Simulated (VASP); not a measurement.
# AlN (Pm) in VASP: further runs, part 2 of 2

VASP 6.6.1.

**3. Single point, LDA (atom 1 (Al) moved by +0.620 Å along [1 0 0] and +0.372 Å along [1 2 0])**

Input file INCAR:

```
PREC     = Accurate       # precision mode
ENCUT    = 1330           # plane-wave cutoff, eV
EDIFF    = 1E-6           # SCF threshold, eV
ISMEAR   = 0              # smearing method
SIGMA    = 0.05           # smearing width, eV
LREAL    = False          # projectors in reciprocal space
LASPH    = True           # aspherical terms in the spheres
NELM     = 120            # most SCF steps
ALGO     = Normal         # electronic algorithm
ISIF     = 2              # what is computed and relaxed
LWAVE    = False          # write WAVECAR
LCHARG   = False          # write CHGCAR
NBANDS   = 26             # bands
GGA_COMPAT= False
```

Input file KPOINTS:

```
Automatic mesh
0
Gamma
  8 6 4
```

Input file POSCAR:

```
AlN
1.0
   -1.6378403119      2.8368226349      0.0000000000
    0.0000000000      0.0000000000      4.1006264518
    4.9135209358      2.8368226349      0.0000000000
Al N
4 4
Direct
    0.5037126483      0.7500000000      0.2940866438
    1.0000000000      0.7500000000      0.6666666667
    0.0000000000      0.2500000000      0.3333333333
    0.5000000000      0.2500000000      0.8333333333
    0.5000000000      0.2500000000      0.1666666667
    1.0000000000      0.2500000000      0.6666666667
    0.0000000000      0.7500000000      0.3333333333
    0.5000000000      0.7500000000      0.8333333333
```

Potentials or basis: VASP PAW LDA potentials, release 64 (Al, N_h).

Started as:

```sh
cat potpaw_LDA.64/Al/POTCAR potpaw_LDA.64/N_h/POTCAR > POTCAR
mpirun -np 1 vasp_std > vasp.out
```

OUTCAR:

```text
PREC = Accurate
   ENCUT = 1330
   EDIFF = 1E-6
   ISMEAR = 0
   LREAL = False
   LASPH = True
   NELM = 120
   ISIF = 2

 ion  position               nearest neighbor table
   1  0.504  0.750  0.294-   7 1.64   7 1.66   5 2.17   5 2.17   3 2.63   3 2.63   3 2.64   3 2.64
                             2 2.67   2 2.68   4 3.32   4 3.32
   2  0.000  0.750  0.667-   8 1.89   8 1.89   7 1.89   6 2.05   6 2.05   1 2.67   1 2.68   4 2.79
                             4 2.79   4 2.79   4 2.79   3 2.79   3 2.79
   3  0.000  0.250  0.333-   5 1.89   5 1.89   6 1.89   7 2.05   7 2.05   1 2.63   1 2.63   1 2.64
                             1 2.64   2 2.79   2 2.79   4 3.28   4 3.28   4 3.28   4 3.28
   4  0.500  0.250  0.833-   6 1.89   6 1.89   5 1.89   8 2.05   8 2.05   2 2.79   2 2.79   2 2.79
                             2 2.79   3 3.28   3 3.28   3 3.28   3 3.28   1 3.32   1 3.32
   5  0.500  0.250  0.167-   3 1.89   3 1.89   4 1.89   1 2.17   1 2.17
   6  0.000  0.250  0.667-   4 1.89   4 1.89   3 1.89   2 2.05   2 2.05
   7  0.000  0.750  0.333-   1 1.64   1 1.66   2 1.89   3 2.05   3 2.05
   8  0.500  0.750  0.833-   2 1.89   2 1.89   4 2.05   4 2.05

  LATTYP: Found a simple orthorhombic cell.
 ALAT       =     3.2756806238
 B/A-ratio  =     1.2518395176
 C/A-ratio  =     1.7320508076

  Lattice vectors:
[... 205 lines left out ...]
      3      -5.4460      2.00000
      4      -3.9561      2.00000
      5       0.9539      2.00000
      6       1.6956      2.00000
[... 685 lines left out ...]
     25      17.9670      0.00000
     26      18.8500      0.00000

 [... further k-points ...]

------------------------ aborting loop because EDIFF is reached ----------------------------------------

  FORCE on cell =-STRESS in cart. coord.  units (eV):
  Direction    XX          YY          ZZ          XY          YZ          ZX
  --------------------------------------------------------------------------------------
  -------------------------------------------------------------------------------------
  Total        3.3261594     13.2405919      0.6421826     -8.1643002      0.0000000      0.0000000
  in kB       69.9261644    278.3582147     13.5006659   -171.6388537      0.0000000      0.0000000
  external PRESSURE =     120.5950150 kB  Pullay stress =       0.0000000 kB

 VOLUME and BASIS-vectors are now :
 -----------------------------------------------------------------------------
  energy-cutoff  :     1330.00
  volume of cell :       76.21
      direct lattice vectors                 reciprocal lattice vectors
    -1.637840312  2.836822635  0.000000000    -0.152640033  0.264380293  0.000000000
     0.000000000  0.000000000  4.100626452     0.000000000  0.000000000  0.243865178
     4.913520936  2.836822635  0.000000000     0.152640033  0.088126764  0.000000000

 POSITION                                       TOTAL-FORCE (eV/Angst)
 -----------------------------------------------------------------------------------
      0.62000      2.26322      3.07547        -4.701340     -3.755342      0.000000
      3.27568      1.89122      3.07547         2.826761      1.657785      0.000000
      1.63784      0.94561      1.02516        -0.797624     -0.401792      0.000000
      3.27568      3.78243      1.02516         0.759250      0.437308      0.000000
      0.00000      1.89122      1.02516         2.360331      1.386667      0.000000
      3.27568      1.89122      1.02516        -0.946315     -0.546027      0.000000
      1.63784      0.94561      3.07547         1.778933      1.954352      0.000000
      3.27568      3.78243      3.07547        -1.279997     -0.732951      0.000000
 -----------------------------------------------------------------------------------
    total drift:                               -0.000879     -0.000507     -0.000000

  FREE ENERGIE OF THE ION-ELECTRON SYSTEM (eV)
  ---------------------------------------------------
  free  energy   TOTEN  =       -61.6834990698 eV

  energy  without entropy=      -61.6834990698  energy(sigma->0) =      -61.68349907
```

OSZICAR:

```text
N       E                     dE             d eps       ncg     rms          rms(c)
DAV:   1     0.225406465829E+03    0.22541E+03   -0.25800E+04  3744   0.237E+03
DAV:   2    -0.422037156849E+02   -0.26761E+03   -0.24462E+03  5018   0.313E+02
DAV:   3    -0.711102449996E+02   -0.28907E+02   -0.28497E+02  4936   0.985E+01
DAV:   4    -0.717674686427E+02   -0.65722E+00   -0.65532E+00  4840   0.157E+01
DAV:   5    -0.717815372486E+02   -0.14069E-01   -0.14054E-01  4852   0.231E+00    0.175E+01
DAV:   6    -0.620145524166E+02    0.97670E+01   -0.29076E+01  4806   0.286E+01    0.634E+00
DAV:   7    -0.618083959146E+02    0.20616E+00   -0.15562E+00  4574   0.742E+00    0.277E+00
DAV:   8    -0.617082900819E+02    0.10011E+00   -0.10302E-01  5026   0.231E+00    0.125E+00
DAV:   9    -0.616842968523E+02    0.23993E-01   -0.39925E-02  4766   0.153E+00    0.262E-01
DAV:  10    -0.616834669074E+02    0.82994E-03   -0.27039E-03  4928   0.429E-01    0.168E-01
DAV:  11    -0.616835553042E+02   -0.88397E-04   -0.24027E-03  5014   0.295E-01    0.849E-02
DAV:  12    -0.616834925486E+02    0.62756E-04   -0.27898E-04  5172   0.126E-01    0.370E-02
DAV:  13    -0.616834995451E+02   -0.69965E-05   -0.74467E-05  4300   0.505E-02    0.809E-03
DAV:  14    -0.616834990698E+02    0.47527E-06   -0.20059E-06  4418   0.972E-03
   1 F= -.61683499E+02 E0= -.61683499E+02  d E =-.109574E-18
```

Run time: 12 min. Hardware: 1 thread of Intel Xeon 6975P-C (Granite Rapids), shared host; peak memory 0.59 GiB.

Results:

```
Free energy            : -61.6835 eV
Pressure               : 12.1 GPa
Largest force          : 6.017 eV/Å
Band gap on the k mesh : 2.09 eV (least direct gap 2.19 eV)
```

Forces in eV/Å, atoms in the order of the input:
```
Al  -4.701 -3.755  0.000
Al   2.827  1.658  0.000
Al  -0.798 -0.402  0.000
Al   0.759  0.437  0.000
N    2.360  1.387  0.000
N   -0.946 -0.546  0.000
N    1.779  1.954  0.000
N   -1.280 -0.733  0.000
```

Caveat: the cell differs from its parent crystal (atom 1 (Al) moved by +0.620 Å along [1 0 0] and +0.372 Å along [1 2 0]); the stress differs along the axes, from 1 to 28 GPa; forces of over 1 eV/Å act on the atoms, so gaps and moduli don't describe the material at rest.
